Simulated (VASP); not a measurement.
# NbB5 in VASP: further runs, part 2 of 2

VASP 6.6.1.

## 3. Single point, PBE

Contents of INCAR:

```
SYSTEM = NbB5
ALGO = Normal
EDIFF = 1E-6
ENCUT = 500
GGA = PE
GGA_COMPAT = .False.
ISIF = 2
ISMEAR = 0
LASPH = .True.
LCHARG = .False.
LREAL = .False.
LWAVE = .False.
NBANDS = 23
NELM = 120
PREC = Accurate
SIGMA = 0.1
```

Contents of KPOINTS:

```
k-points
0
Gamma
  6 6 6
  0 0 0
```

Contents of POSCAR:

```
NbB5
1.0
    4.2232688589      0.0000000028      0.0000000000
   -2.1116344319      3.6574581174      0.0000000000
    0.0000000000      0.0000000000      2.9428973792
Nb B
1 5
Direct
    0.0000000000      0.0000000000      0.0000000000
    0.4999619318      0.0000000000      0.5000000000
    0.6666666667      0.3333333333      0.0000000000
    0.3333333333      0.6666666667      0.0000000000
    0.5000380682      0.5000380682      0.5000000000
    0.0000000000      0.4999619318      0.5000000000
```

Potentials or basis: VASP PAW PBE potentials, release 64 (Nb_sv, B).

Launch:

```sh
> cat potpaw_PBE.64/Nb_sv/POTCAR potpaw_PBE.64/B/POTCAR > POTCAR
> mpirun -np 1 vasp_std > vasp.out
```

OUTCAR:

```text
SYSTEM = NbB5
   EDIFF = 1E-6
   ENCUT = 500
   GGA = PE
   ISIF = 2
   ISMEAR = 0
   LASPH = .True.
   LREAL = .False.
   NELM = 120
   PREC = Accurate

 ion  position               nearest neighbor table
   1  0.000  0.000  0.000-   3 2.44   4 2.44   4 2.44   3 2.44   3 2.44   4 2.44   5 2.57   5 2.57
                             6 2.57   6 2.57   2 2.57   2 2.57   5 2.57   5 2.57   6 2.57   6 2.57
   2  0.500  0.000  0.500-   4 1.91   4 1.91   3 1.91   3 1.91   6 2.11   6 2.11   5 2.11   5 2.11
                             1 2.57   1 2.57   1 2.57   1 2.57
   3  0.667  0.333  0.000-   2 1.91   2 1.91   6 1.91   6 1.91   5 1.91   5 1.91   1 2.44   1 2.44
                             1 2.44
   4  0.333  0.667  0.000-   2 1.91   2 1.91   6 1.91   6 1.91   5 1.91   5 1.91   1 2.44   1 2.44
                             1 2.44
   5  0.500  0.500  0.500-   3 1.91   3 1.91   4 1.91   4 1.91   2 2.11   2 2.11   6 2.11   6 2.11
                             1 2.57   1 2.57   1 2.57   1 2.57
   6  0.000  0.500  0.500-   3 1.91   3 1.91   4 1.91   4 1.91   2 2.11   2 2.11   5 2.11   5 2.11
                             1 2.57   1 2.57   1 2.57   1 2.57

  LATTYP: Found a hexagonal cell.
 ALAT       =     4.2232688589
 C/A-ratio  =     0.6968292755

  Lattice vectors:

 A1 = (   4.2232688589,   0.0000000028,   0.0000000000)
[... 195 lines left out ...]
      1     -43.7702      2.00000
      2     -20.0110      2.00000
      3     -20.0110      2.00000
      4     -19.5115      2.00000
      5      -5.0320      2.00000
      6       1.1421      2.00000
[... 613 lines left out ...]
     22      18.6734      0.00000
     23      18.9578      0.00000

 [... further k-points ...]

------------------------ aborting loop because EDIFF is reached ----------------------------------------

  FORCE on cell =-STRESS in cart. coord.  units (eV):
  Direction    XX          YY          ZZ          XY          YZ          ZX
  --------------------------------------------------------------------------------------
  -------------------------------------------------------------------------------------
  Total       -0.1111408     -0.1111408     -0.1295005      0.0000000     -0.0000000      0.0000000
  in kB       -3.9172470     -3.9172470     -4.5643484      0.0000000     -0.0000000      0.0000000
  external PRESSURE =      -4.1329475 kB  Pullay stress =       0.0000000 kB

 VOLUME and BASIS-vectors are now :
 -----------------------------------------------------------------------------
  energy-cutoff  :      500.00
  volume of cell :       45.46
      direct lattice vectors                 reciprocal lattice vectors
     4.223268859  0.000000003  0.000000000     0.236783409  0.136706965  0.000000000
    -2.111634432  3.657458117  0.000000000    -0.000000000  0.273413931  0.000000000
     0.000000000  0.000000000  2.942897379     0.000000000  0.000000000  0.339801179

 POSITION                                       TOTAL-FORCE (eV/Angst)
 -----------------------------------------------------------------------------------
      0.00000      0.00000      0.00000         0.000000     -0.000000      0.000000
      2.11147      0.00000      1.47145         0.000219      0.000000      0.000000
      2.11163      1.21915      0.00000         0.000000     -0.000000      0.000000
     -0.00000      2.43831      0.00000         0.000000     -0.000000      0.000000
      1.05590      1.82887      1.47145        -0.000110     -0.000190      0.000000
     -1.05574      1.82859      1.47145        -0.000110      0.000190     -0.000000
 -----------------------------------------------------------------------------------
    total drift:                                0.000000      0.000000      0.000000

  FREE ENERGIE OF THE ION-ELECTRON SYSTEM (eV)
  ---------------------------------------------------
  free  energy   TOTEN  =       -40.5615164161 eV

  energy  without entropy=      -40.5552087984  energy(sigma->0) =      -40.55836261
```

It took 24 s on 1 thread of Intel Xeon (Emerald Rapids), shared host; peak memory 0.17 GiB.

Results:

| Quantity | Value |
| --- | --- |
| Free energy | -40.5615 eV |
| Pressure | -0.4 GPa |
| Band gap on the k mesh | zero (bands 14 and 15 overlap by 1.28 eV) |

Levels at points of the mesh, in eV from the Fermi level:
```csv
k point,band 12,band 13,band 14,band 15,band 16,band 17
"(0.00, 0.00, 0.00)",-4.55,0.74,0.74,1.47,2.38,2.38
"(0.50, 0.00, 0.00)",-3.02,-1.95,-0.56,-0.55,0.57,2.37
"(0.00, 0.00, 0.50)",-3.64,-3.06,-3.06,1.01,1.01,3.68
"(0.50, 0.00, 0.50)",-3.34,-2.07,-1.15,0.82,2.04,2.32
```
